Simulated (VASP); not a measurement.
# Mn (Pm-3n) in VASP: further runs

The runs below take Mn through single point, relaxation of cell and atoms, with PBE.

All numbers are computed with VASP 6.6.1; they aren't measurements. Logs are shortened: lines on timing, memory, paths and dates and some standing lists are left out, and cuts for length are marked.

### Step 1. The cell of the first run

It takes space group Pm-3n (No. 223, cubic). The conventional cell has a = 4.421 Å, b = 4.421 Å, c = 4.421 Å, α = 90.00°, β = 90.00°, γ = 90.00°. Mn (site symmetry m-3) has 12 Mn at 2.47 Å within 3.3 Å. Mn (site symmetry -4m2) has 14 Mn at 2.21 to 2.71 Å within 2.9 Å.

### Step 2. Single point, PBE

INCAR reads:

```
PREC = Accurate
ENCUT = 520
EDIFF = 1E-6
ISMEAR = -1
SIGMA = 0.1
LREAL = False
LASPH = True
NELM = 80
ALGO = Normal
ISIF = 2
LWAVE = False
LCHARG = False
GGA = PE
NBANDS = 62
```

KPOINTS reads:

```
Automatic mesh
0
Gamma
  6 6 6
```

POSCAR reads:

```
Mn
1.0
    4.4205412022      0.0000000000      0.0000000000
    0.0000000000      4.4205412022      0.0000000000
    0.0000000000      0.0000000000      4.4205412022
Mn
8
Direct
    0.0000000000      0.0000000000      1.0000000000
    0.5000000000      0.5000000000      0.5000000000
    0.2500000000      0.0000000000      0.5000000000
    0.7500000000      0.0000000000      0.5000000000
    0.5000000000      0.2500000000      1.0000000000
    0.5000000000      0.7500000000      1.0000000000
    1.0000000000      0.5000000000      0.2500000000
    1.0000000000      0.5000000000      0.7500000000
```

Potentials or basis: VASP PAW PBE potentials, release 64 (Mn_pv).

Run with:

```
cat potpaw_PBE.64/Mn_pv/POTCAR > POTCAR
mpirun -np 1 vasp_std > vasp.out
```

OUTCAR:

```text
PREC = Accurate
   ENCUT = 520
   EDIFF = 1E-6
   ISMEAR = -1
   LREAL = False
   LASPH = True
   NELM = 80
   ISIF = 2
   GGA = PE

 ion  position               nearest neighbor table
   1  0.000  0.000  0.000-   3 2.47   4 2.47   5 2.47   6 2.47   7 2.47   8 2.47   3 2.47   4 2.47
                             7 2.47   8 2.47   5 2.47   6 2.47
   2  0.500  0.500  0.500-   3 2.47   4 2.47   5 2.47   6 2.47   7 2.47   8 2.47   5 2.47   6 2.47
                             3 2.47   4 2.47   7 2.47   8 2.47
   3  0.250  0.000  0.500-   4 2.21   4 2.21   1 2.47   1 2.47   2 2.47   2 2.47   8 2.71   5 2.71
                             5 2.71   6 2.71   6 2.71   7 2.71   8 2.71   7 2.71
   4  0.750  0.000  0.500-   3 2.21   3 2.21   1 2.47   1 2.47   2 2.47   2 2.47   8 2.71   5 2.71
                             5 2.71   6 2.71   6 2.71   7 2.71   8 2.71   7 2.71
   5  0.500  0.250  0.000-   6 2.21   6 2.21   1 2.47   2 2.47   2 2.47   1 2.47   8 2.71   4 2.71
                             3 2.71   4 2.71   3 2.71   7 2.71   7 2.71   8 2.71
   6  0.500  0.750  0.000-   5 2.21   5 2.21   1 2.47   2 2.47   2 2.47   1 2.47   8 2.71   4 2.71
                             3 2.71   4 2.71   3 2.71   7 2.71   7 2.71   8 2.71
   7  0.000  0.500  0.250-   8 2.21   8 2.21   1 2.47   2 2.47   1 2.47   2 2.47   3 2.71   4 2.71
                             5 2.71   3 2.71   4 2.71   6 2.71   5 2.71   6 2.71
   8  0.000  0.500  0.750-   7 2.21   7 2.21   1 2.47   2 2.47   1 2.47   2 2.47   3 2.71   4 2.71
                             5 2.71   3 2.71   4 2.71   6 2.71   5 2.71   6 2.71

  LATTYP: Found a simple cubic cell.
 ALAT       =     4.4205412022

  Lattice vectors:

 A1 = (   4.4205412022,   0.0000000000,   0.0000000000)
 A2 = (   0.0000000000,   4.4205412022,   0.0000000000)
 A3 = (   0.0000000000,   0.0000000000,   4.4205412022)

Analysis of symmetry for initial positions (statically):
=====================================================================
 Subroutine PRICEL returns:
 Original cell was already a primitive cell.

 Routine SETGRP: Setting up the symmetry group for a
 simple cubic supercell.

 Subroutine GETGRP returns: Found 48 space group operations
 (whereof 24 operations were pure point group operations)
 out of a pool of 48 trial point group operations.

The static configuration has the point symmetry T_h .
 The point group associated with its full space group is O_h .

Analysis of symmetry for dynamics (positions and initial velocities):
=====================================================================
 Subroutine PRICEL returns:
 Original cell was already a primitive cell.

 Routine SETGRP: Setting up the symmetry group for a
 simple cubic supercell.

 Subroutine GETGRP returns: Found 48 space group operations
 (whereof 24 operations were pure point group operations)
 out of a pool of 48 trial point group operations.

The dynamic configuration has the point symmetry T_h .
 The point group associated with its full space group is O_h .

 Subroutine INISYM returns: Found 48 space group operations
 (whereof 24 operations are pure point group operations),
 and found     1 'primitive' translations

----------------------------------------------------------------------------------------

                                     Primitive cell

  volume of cell :      86.3826

  direct lattice vectors                    reciprocal lattice vectors
     4.420541202  0.000000000  0.000000000     0.226216645  0.000000000  0.000000000
     0.000000000  4.420541202  0.000000000     0.000000000  0.226216645  0.000000000
     0.000000000  0.000000000  4.420541202     0.000000000  0.000000000  0.226216645

  length of vectors
     4.420541202  4.420541202  4.420541202     0.226216645  0.226216645  0.226216645

  position of ions in fractional coordinates (direct lattice)
     0.000000000  0.000000000  0.000000000
     0.500000000  0.500000000  0.500000000
     0.250000000  0.000000000  0.500000000
     0.750000000  0.000000000  0.500000000
     0.500000000  0.250000000  0.000000000
     0.500000000  0.750000000  0.000000000
     0.000000000  0.500000000  0.250000000
     0.000000000  0.500000000  0.750000000

  ion indices of the primitive-cell ions
   primitive index   ion index
                 1           1
                 2           2
                 3           3
                 4           4
                 5           5
                 6           6
                 7           7
                 8           8

----------------------------------------------------------------------------------------

 KPOINTS: Automatic mesh

Automatic generation of k-mesh.
 Grid dimensions read from file:
 generate k-points for:    6    6    6

 Generating k-lattice:

  Cartesian coordinates                     Fractional coordinates (reciprocal lattice)
     0.037702774  0.000000000  0.000000000     0.166666667  0.000000000  0.000000000
     0.000000000  0.037702774  0.000000000     0.000000000  0.166666667  0.000000000
     0.000000000  0.000000000  0.037702774     0.000000000  0.000000000  0.166666667

  Length of vectors
     0.037702774  0.037702774  0.037702774

  Shift w.r.t. Gamma in fractional coordinates (k-lattice)
     0.000000000  0.000000000  0.000000000

 Subroutine IBZKPT returns following result:
 ===========================================

 Found     20 irreducible k-points:

 Following reciprocal coordinates:
            Coordinates               Weight
  0.000000  0.000000  0.000000      1.000000
  0.166667  0.000000  0.000000      6.000000
  0.333333  0.000000  0.000000      6.000000
  0.500000  0.000000  0.000000      3.000000
  0.166667  0.166667  0.000000     12.000000
  0.333333  0.166667  0.000000     24.000000
[... 12 lines left out ...]
  0.500000  0.500000  0.333333      6.000000
  0.500000  0.500000  0.500000      1.000000
   k-points           NKPTS =     20   k-points in BZ     NKDIM =     20   number of bands    NBANDS=     62
   number of dos      NEDOS =    301   number of ions     NIONS =      8
   total plane-waves  NPLWV =  46656
   dimension x,y,z NGX =    36 NGY =   36 NGZ =   36
   dimension x,y,z NGXF=    72 NGYF=   72 NGZF=   72
   ions per type =               8
   NGX,Y,Z   is equivalent  to a cutoff of  13.54, 13.54, 13.54 a.u.
   NGXF,Y,Z  is equivalent  to a cutoff of  27.08, 27.08, 27.08 a.u.
 SYSTEM =  unknown system
   PREC   = accura    normal or accurate (medium, high low for compatibility)
   ISTART =      0    job   : 0-new  1-cont  2-samecut
   ICHARG =      2    charge: 1-file 2-atom 10-const
   ISPIN  =      1    spin polarized calculation?
   LNONCOLLINEAR =      F non collinear calculations
   LSORBIT =      F    spin-orbit coupling
   LASPH  =      T    aspherical Exc in radial PAW
   ENCUT  =  520.0 eV  38.22 Ry    6.18 a.u.   8.22  8.22  8.22*2*pi/ulx,y,z
   NELM   =     80;   NELMIN=  2; NELMDL= -5     # of ELM steps
   EDIFF  = 0.1E-05   stopping-criterion for ELM
   LREAL  =      F    real-space projection
   EDIFFG = 0.1E-04   stopping-criterion for IOM
   NSW    =      0    number of steps for IOM
   IBRION =     -1    ionic relax: 0-MD 1-quasi-New 2-CG
   NFREE  =      0    steps in history (QN), initial steepest desc. (CG)
   ISIF   =      2    stress and relaxation
   ISYM   =      2    0-nonsym 1-usesym 2-fastsym
   POTIM  = 0.5000    time-step for ionic-motion
   TEBEG  =    0.0;   TEEND  =   0.0 temperature during run
   PSTRESS=    0.0 pullay stress
   NELECT =     104.0000    total number of electrons
   NUPDOWN=      -1.0000    fix difference up-down
   EMIN   =  10.00;   EMAX   =-10.00  energy-range for DOS
   EFERMI =   0.00;   METHOD = LEGACY
   ISMEAR =    -1;   SIGMA  =   0.10  broadening in eV -4-tet -1-fermi 0-gaus
   EFERMI_NEDOS =   21; number of points for ismear=-14 and -15
   IALGO  =     38    algorithm
   IMIX   =      4    mixing-type and parameters
     AMIX     =   0.40;   BMIX     =  1.00
     AMIX_MAG =   1.60;   BMIX_MAG =  1.00
  volume/ion in A,a.u.               =      10.80        72.87
  Fermi-wavevector in a.u.,A,eV,Ry     =   1.741582  3.291112 41.267920  3.033107
  Thomas-Fermi vector in A             =   2.814011
   LORBIT       =      0    0 simple, 1 ext, 2 COOP (PROOUT), +10 PAW based schemes
   GGA     = PE    functional components
   LHFCALC =     F    Hartree Fock is set to
   AEXX    =    0.0000 exact exchange contribution
   IVDW    =     0    specifies the selected vdW correction
   LEPSILON=     F    determine dielectric tensor
   LRPA    =     F    only Hartree local field effects (RPA)
 non-spin polarized calculation
  energy-cutoff  :      520.00
  volume of cell :       86.38
 maximum number of plane-waves:      2360
 NGX is ok and might be reduce to    36
   NGX = 17   NGY = 17   NGZ = 17

 number of electron     103.9999933 magnetization

 Free energy of the ion-electron system (eV)
  ---------------------------------------------------
  ext. energy  EPLUGINS =         0.00000000
  ---------------------------------------------------
  free energy    TOTEN  =       -71.80945688 eV

  energy without entropy =      -71.38058162  energy(sigma->0) =      -71.59501925

 E-fermi :  10.6321     XC(G=0): -13.9831

 val. band max:       10.6205330685   @ k =   0.1667   0.1667   0.0000
 cond. band min:      10.6418712006   @ k =   0.5000   0.1667   0.0000
 fundamental gap:      0.0213381321
 Fermi energy:        10.6320748835

 k-point     1 :       0.0000    0.0000    0.0000
  band No.  band energies     occupation
      1     -38.2212      2.00000
      2     -38.2212      2.00000
      3     -38.1306      2.00000
      4     -37.8905      2.00000
      5     -37.8905      2.00000
      6     -37.8905      2.00000
[... 54 lines left out ...]
     61      11.8551      0.00001
     62      11.8551      0.00001

 k-point     2 :       0.1667    0.0000    0.0000
  band No.  band energies     occupation
      1     -38.2252      2.00000
      2     -38.1934      2.00000
      3     -38.0986      2.00000
      4     -37.8853      2.00000
      5     -37.8853      2.00000
      6     -37.8543      2.00000
[... 1169 lines left out ...]
      6     -37.7846      2.00000
[... 54 lines left out ...]
     61      11.7903      0.00002
     62      11.7903      0.00002

------------------------ aborting loop because EDIFF is reached ----------------------------------------

  FORCE on cell =-STRESS in cart. coord.  units (eV):
  Direction    XX          YY          ZZ          XY          YZ          ZX
  --------------------------------------------------------------------------------------
  -------------------------------------------------------------------------------------
  Total        0.0303326      0.0303326      0.0303326     -0.0000000      0.0000000     -0.0000000
  in kB        0.5625923      0.5625923      0.5625923     -0.0000000      0.0000000     -0.0000000
  external PRESSURE =       0.5625923 kB  Pullay stress =       0.0000000 kB

 VOLUME and BASIS-vectors are now :
 -----------------------------------------------------------------------------
  energy-cutoff  :      520.00
  volume of cell :       86.38
      direct lattice vectors                 reciprocal lattice vectors
     4.420541202  0.000000000  0.000000000     0.226216645  0.000000000  0.000000000
     0.000000000  4.420541202  0.000000000     0.000000000  0.226216645  0.000000000
     0.000000000  0.000000000  4.420541202     0.000000000  0.000000000  0.226216645

 POSITION                                       TOTAL-FORCE (eV/Angst)
 -----------------------------------------------------------------------------------
      0.00000      0.00000      0.00000         0.000000     -0.000000      0.000000
      2.21027      2.21027      2.21027         0.000000     -0.000000      0.000000
      1.10514      0.00000      2.21027        -0.000000      0.000000     -0.000000
      3.31541      0.00000      2.21027         0.000000     -0.000000      0.000000
      2.21027      1.10514      0.00000         0.000000      0.000000      0.000000
      2.21027      3.31541      0.00000        -0.000000     -0.000000     -0.000000
      0.00000      2.21027      1.10514        -0.000000      0.000000      0.000000
      0.00000      2.21027      3.31541         0.000000      0.000000     -0.000000
 -----------------------------------------------------------------------------------
    total drift:                                0.000000      0.000000     -0.000000

  FREE ENERGIE OF THE ION-ELECTRON SYSTEM (eV)
  ---------------------------------------------------
  free  energy   TOTEN  =       -71.8094568811 eV

  energy  without entropy=      -71.3805816199  energy(sigma->0) =      -71.59501925
```

It took 4.9 min on 1 thread of AMD EPYC 7R13, shared host; peak memory 0.21 GiB.

What came out:

| Item | Value |
| --- | --- |
| Free energy | -71.8095 eV |
| Pressure | 0.1 GPa |
| Band gap on the k mesh | zero (bands 52 and 53 overlap by 0.28 eV) |

Levels at points of the mesh, in eV from the Fermi level:
| k point | band 49 | band 50 | band 51 | band 52 | band 53 | band 54 | band 55 | band 56 |
| --- | --- | --- | --- | --- | --- | --- | --- | --- |
| (0.00, 0.00, 0.00) | -1.01 | 0.03 | 0.03 | 0.03 | 0.09 | 0.09 | 0.09 | 0.34 |
| (0.50, 0.00, 0.00) | -0.41 | -0.41 | -0.41 | -0.41 | -0.16 | -0.16 | 0.30 | 0.30 |
| (0.50, 0.50, 0.00) | -0.69 | -0.68 | -0.52 | -0.10 | 0.22 | 0.37 | 0.39 | 0.51 |
| (0.50, 0.50, 0.50) | -0.07 | -0.07 | -0.07 | -0.07 | -0.07 | -0.07 | 0.91 | 0.91 |

Caveat: the run has no spin polarisation. Spin polarisation is off, so any magnetic state and its effect on volume and gap are missing.

(Part 1 of 2 ends here.)

The gap in the log of VASP goes by the Fermi energy; the results here count the filled bands.